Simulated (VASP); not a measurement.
# Si (P6_3/mmc) in VASP: further runs

Si is run at these levels: LDA; tasks: single point, relaxation of cell and atoms.

Everything below comes from runs of VASP 6.6.1. Logs are shortened: lines on timing, memory, paths and dates and some standing lists are left out, and cuts for length are marked.

### Step 1. The cell of the first run

Symmetry: P6_3/mmc, No. 194, hexagonal system. The conventional cell has a = 2.437 Å, b = 2.437 Å, c = 4.136 Å, α = 90.00°, β = 90.00°, γ = 120.00°. Si (site symmetry -6m2) has 12 Si at 2.44 to 2.50 Å within 3.2 Å.

This isn't the form of Si at room conditions, which is diamond.

### Step 2. Single point, LDA

Input file INCAR:

```
SYSTEM = Si
PREC = Accurate
ENCUT = 500
EDIFF = 1E-6
ISMEAR = 0
SIGMA = 0.05
LREAL = .FALSE.
LASPH = .TRUE.
NELM = 120
ALGO = Normal
ISIF = 2
LWAVE = .FALSE.
LCHARG = .FALSE.
NBANDS = 11
GGA_COMPAT = .FALSE.
```

Input file KPOINTS:

```
regular mesh
0
G
  18 18 11
  0 0 0
```

Input file POSCAR:

```
Si
1.0
    2.4368527426      0.0000000000      0.0000000000
   -1.2184263713      2.1103763804      0.0000000000
    0.0000000000      0.0000000000      4.1361993710
Si
2
Direct
    0.3333333333      0.6666666667      0.2500000000
    0.6666666667      0.3333333333      0.7500000000
```

Potentials or basis: VASP PAW LDA potentials, release 64 (Si).

Run with:

```bash
$ cat potpaw_LDA.64/Si/POTCAR > POTCAR
$ mpirun -np 1 vasp_std > vasp.out
```

OUTCAR:

```text
SYSTEM = Si
   PREC = Accurate
   ENCUT = 500
   EDIFF = 1E-6
   ISMEAR = 0
   LREAL = .FALSE.
   LASPH = .TRUE.
   NELM = 120
   ISIF = 2

 ion  position               nearest neighbor table
   1  0.333  0.667  0.250-   2 2.50   2 2.50   2 2.50   2 2.50   2 2.50   2 2.50
   2  0.667  0.333  0.750-   1 2.50   1 2.50   1 2.50   1 2.50   1 2.50   1 2.50

  LATTYP: Found a hexagonal cell.
 ALAT       =     2.4368527426
 C/A-ratio  =     1.6973530237

  Lattice vectors:

 A1 = (   2.4368527426,   0.0000000000,   0.0000000000)
 A2 = (  -1.2184263713,   2.1103763804,   0.0000000000)
 A3 = (   0.0000000000,   0.0000000000,   4.1361993710)

Analysis of symmetry for initial positions (statically):
=====================================================================
 Subroutine PRICEL returns:
 Original cell was already a primitive cell.

 Routine SETGRP: Setting up the symmetry group for a
 hexagonal supercell.

 Subroutine GETGRP returns: Found 24 space group operations
 (whereof 12 operations were pure point group operations)
 out of a pool of 24 trial point group operations.

The static configuration has the point symmetry D_3d.
 The point group associated with its full space group is D_6h.

Analysis of symmetry for dynamics (positions and initial velocities):
=====================================================================
 Subroutine PRICEL returns:
 Original cell was already a primitive cell.

 Routine SETGRP: Setting up the symmetry group for a
 hexagonal supercell.

 Subroutine GETGRP returns: Found 24 space group operations
 (whereof 12 operations were pure point group operations)
 out of a pool of 24 trial point group operations.

The dynamic configuration has the point symmetry D_3d.
 The point group associated with its full space group is D_6h.

 Subroutine INISYM returns: Found 24 space group operations
 (whereof 12 operations are pure point group operations),
 and found     1 'primitive' translations

----------------------------------------------------------------------------------------

                                     Primitive cell

  volume of cell :      21.2711

  direct lattice vectors                    reciprocal lattice vectors
     2.436852743  0.000000000  0.000000000     0.410365379  0.236924562  0.000000000
    -1.218426371  2.110376380  0.000000000     0.000000000  0.473849124  0.000000000
     0.000000000  0.000000000  4.136199371     0.000000000  0.000000000  0.241767843

  length of vectors
     2.436852743  2.436852743  4.136199371     0.473849124  0.473849124  0.241767843

  position of ions in fractional coordinates (direct lattice)
     0.333333333  0.666666667  0.250000000
     0.666666667  0.333333333  0.750000000
[... 89 lines left out ...]
   NUPDOWN=      -1.0000    fix difference up-down
   EMIN   =  10.00;   EMAX   =-10.00  energy-range for DOS
   EFERMI =   0.00;   METHOD = LEGACY
   ISMEAR =     0;   SIGMA  =   0.05  broadening in eV -4-tet -1-fermi 0-gaus
   EFERMI_NEDOS =   21; number of points for ismear=-14 and -15
   IALGO  =     38    algorithm
   IMIX   =      4    mixing-type and parameters
     AMIX     =   0.40;   BMIX     =  1.00
     AMIX_MAG =   1.60;   BMIX_MAG =  1.00
  volume/ion in A,a.u.               =      10.64        71.77
  Fermi-wavevector in a.u.,A,eV,Ry     =   1.181702  2.233093 18.999439  1.396419
  Thomas-Fermi vector in A             =   2.317970
   LORBIT       =      0    0 simple, 1 ext, 2 COOP (PROOUT), +10 PAW based schemes
   GGA     = CA    functional components
   LHFCALC =     F    Hartree Fock is set to
   AEXX    =    0.0000 exact exchange contribution
   IVDW    =     0    specifies the selected vdW correction
   LEPSILON=     F    determine dielectric tensor
   LRPA    =     F    only Hartree local field effects (RPA)
 non-spin polarized calculation
 Gauss-broadening in eV      SIGMA  =   0.05
  energy-cutoff  :      500.00
  volume of cell :       21.27
 maximum number of plane-waves:       556
 NGX is ok and might be reduce to    18

 number of electron       8.0000000 magnetization

 Free energy of the ion-electron system (eV)
  ---------------------------------------------------
  ext. energy  EPLUGINS =         0.00000000
  ---------------------------------------------------
  free energy    TOTEN  =       -10.38301963 eV

  energy without entropy =      -10.38174807  energy(sigma->0) =      -10.38238385

 E-fermi :  14.7446     XC(G=0): -12.5483

 val. band max:       14.7431443972   @ k =   0.3889   0.1111   0.1818
 cond. band min:      14.7496268834   @ k =   0.3889   0.2222   0.0000
 fundamental gap:      0.0064824861
 Fermi energy:        14.7446091125

 k-point     1 :       0.0000    0.0000    0.0000
  band No.  band energies     occupation
      1      -2.7792      2.00000
      2       5.4607      2.00000
      3       5.5126      2.00000
      4      26.1551      0.00000
      5      26.1551      0.00000
      6      26.5738      0.00000
      7      26.5738      0.00000
      8      26.5800      0.00000
      9      28.7076      0.00000
     10      31.0593      0.00000
     11      32.0244      0.00000
[... 309 lines left out ...]
 k-point    24 :       0.3889    0.1111    0.0000
  band No.  band energies     occupation
      1       3.7980      2.00000
      2       7.1682      2.00000
      3      11.6621      2.00000
      4      11.9500      2.00000
      5      14.6757      1.94887
      6      15.2575      0.00000
      7      16.9077      0.00000
      8      23.4967      0.00000
      9      23.7615      0.00000
     10      25.9139      0.00000
     11      31.9010      0.00000

 [... further k-points ...]

------------------------ aborting loop because EDIFF is reached ----------------------------------------

  FORCE on cell =-STRESS in cart. coord.  units (eV):
  Direction    XX          YY          ZZ          XY          YZ          ZX
  --------------------------------------------------------------------------------------
  -------------------------------------------------------------------------------------
  Total        5.9899996      5.9899996      6.0081596      0.0000000     -0.0000000      0.0000000
  in kB      451.1767449    451.1767449    452.5445874      0.0000000     -0.0000000      0.0000000
  external PRESSURE =     451.6326924 kB  Pullay stress =       0.0000000 kB

 VOLUME and BASIS-vectors are now :
 -----------------------------------------------------------------------------
  energy-cutoff  :      500.00
  volume of cell :       21.27
      direct lattice vectors                 reciprocal lattice vectors
     2.436852743  0.000000000  0.000000000     0.410365379  0.236924562  0.000000000
    -1.218426371  2.110376380  0.000000000     0.000000000  0.473849124  0.000000000
     0.000000000  0.000000000  4.136199371     0.000000000  0.000000000  0.241767843

 POSITION                                       TOTAL-FORCE (eV/Angst)
 -----------------------------------------------------------------------------------
     -0.00000      1.40692      1.03405         0.000000     -0.000000      0.000000
      1.21843      0.70346      3.10215        -0.000000      0.000000      0.000000
 -----------------------------------------------------------------------------------
    total drift:                               -0.000000     -0.000000     -0.000000

  FREE ENERGIE OF THE ION-ELECTRON SYSTEM (eV)
  ---------------------------------------------------
  free  energy   TOTEN  =       -10.3830196335 eV

  energy  without entropy=      -10.3817480713  energy(sigma->0) =      -10.38238385
```

OSZICAR:

```text
N       E                     dE             d eps       ncg     rms          rms(c)
DAV:   1     0.581872382387E+01    0.58187E+01   -0.36705E+03  4919   0.619E+02
DAV:   2    -0.100577822274E+02   -0.15877E+02   -0.15222E+02  6444   0.919E+01
DAV:   3    -0.104639846091E+02   -0.40620E+00   -0.40500E+00  6416   0.116E+01
DAV:   4    -0.104650047776E+02   -0.10202E-02   -0.10199E-02  6029   0.731E-01
DAV:   5    -0.104650074137E+02   -0.26361E-05   -0.26369E-05  6149   0.340E-02    0.702E+00
DAV:   6    -0.104131236645E+02    0.51884E-01   -0.80043E-03  5633   0.456E-01    0.392E+00
DAV:   7    -0.103833327610E+02    0.29791E-01   -0.15011E-02  5429   0.626E-01    0.195E-01
DAV:   8    -0.103830231718E+02    0.30959E-03   -0.19069E-04  6902   0.952E-02    0.379E-02
DAV:   9    -0.103830199861E+02    0.31857E-05   -0.25056E-06  5905   0.103E-02    0.376E-03
DAV:  10    -0.103830196335E+02    0.35258E-06   -0.39111E-07  4067   0.318E-03
   1 F= -.10383020E+02 E0= -.10382384E+02  d E =-.127156E-02
```

stdout:

```text
POSCAR found type information on POSCAR Si
 POSCAR found :  1 types and       2 ions
 scaLAPACK will be used
 LDA part: xc-table for (Slater(with rela. corr.)+CA(PZ))
 , standard interpolation
 POSCAR, INCAR and KPOINTS ok, starting setup
 FFT: planning ... GRIDC
 FFT: planning ... GRID_SOFT
 FFT: planning ... GRID
 WAVECAR not read
 entering main loop
```

It took 30 s on 1 thread of Intel Xeon 8481C, shared host; peak memory 0.14 GiB.

Results:

- Free energy: -10.3830 eV
- Pressure: 45.2 GPa
- Band gap on the k mesh: zero (bands 4 and 5 overlap by 15.19 eV)

Stress tensor (GPa, compression positive):
```
45.12  0.00  0.00
 0.00 45.12  0.00
 0.00  0.00 45.25
```

Caveat: the cell stands under pressure.

### Step 3. Relaxation of cell and atoms, LDA, target pressure 45 GPa, at which the enthalpy is minimised

This run uses another cell than the first one, of 11.06 Å³/atom.

Input file INCAR:

```
PREC = Accurate ; ENCUT = 500
EDIFF = 1E-7 ; ISMEAR = 0
SIGMA = 0.05 ; LREAL = False
LASPH = True ; NELM = 120
ALGO = Normal ; ISIF = 3
LWAVE = False ; LCHARG = False
IBRION = 2 ; NSW = 80
EDIFFG = -0.003 ; PSTRESS = 450.0
GGA_COMPAT = False ; NELMIN = 4
```

Input file KPOINTS:

```
regular mesh
0
Gamma
  18 18 11
```

Input file POSCAR:

```
Si
1.0
    2.4771584668      0.0000000000      0.0000000000
   -1.2385792334      2.1452821615      0.0000000000
    0.0000000000      0.0000000000      4.1614542631
Si
2
Direct
    0.3333333333      0.6666666667      0.2500000000
    0.6666666667      0.3333333333      0.7500000000
```

Potentials or basis: VASP PAW LDA potentials, release 64 (Si).

Run with:

```bash
$ cat potpaw_LDA.64/Si/POTCAR > POTCAR
$ mpirun -np 1 vasp_std > vasp.out
```

It took 2.1 min on 1 thread of Intel Xeon 8481C, shared host; peak memory 0.14 GiB.

It converged, with:

```
Free energy                                                : -10.3873 eV
Relaxed volume                                             : 10.64 Å³/atom
Relaxed cell                                               : a = 2.437 Å, b = 2.437 Å, c = 4.138 Å, α = 90.00°, β = 90.00°, γ = 120.00°
Space group after relaxing (to 0.1 Å)                      : P6_3/mmc (No. 194)
Energy change on relaxing (the run minimises the enthalpy) : +103.3 meV/atom
Ionic steps                                                : 10
Pressure after relaxing                                    : 45.0 GPa
Band gap on the k mesh                                     : zero (bands 4 and 5 overlap by 15.19 eV)
```

Step by step:
```
step  energy change (eV)  largest force (eV/Å)  pressure (GPa)  volume (Å³)
   1              0.0000                0.0000           35.18        22.11
   2              0.6365                0.0000           64.09        20.01
   3              0.2012                0.0000           44.85        21.31
   4              0.2057                0.0000           45.06        21.29
   5              0.2058                0.0000           45.05        21.29
   6              0.2059                0.0000           45.04        21.29
   7              0.2062                0.0000           45.00        21.29
   8              0.2071                0.0000           44.98        21.28
   9              0.2065                0.0000           44.98        21.29
  10              0.2067                0.0000           44.98        21.29
```

Final structure:
```yaml
crystal:
  lattice:
    - [2.43718, 0.00000, 0.00000]
    - [-1.21859, 2.11066, 0.00000]
    - [0.00000, 0.00000, 4.13789]
  atoms:
    - { symbol: Si, position: [0.33333, 0.66667, 0.25000] }
    - { symbol: Si, position: [0.66667, 0.33333, 0.75000] }
```

Levels at points of the mesh, in eV from the Fermi level:
| k point | band 1 | band 2 | band 3 | band 4 | band 5 | band 6 | band 7 | band 8 |
| --- | --- | --- | --- | --- | --- | --- | --- | --- |
| (0.00, 0.00, 0.00) | -17.52 | -9.28 | -9.23 | 11.41 | 11.41 | 11.83 | 11.83 | 11.83 |
| (0.50, 0.00, 0.00) | -9.67 | -9.55 | -2.27 | -1.96 | -1.02 | -0.94 | 4.85 | 7.22 |

Caveat: the cell is relaxed towards a set pressure, so the run minimises the enthalpy, not the energy.
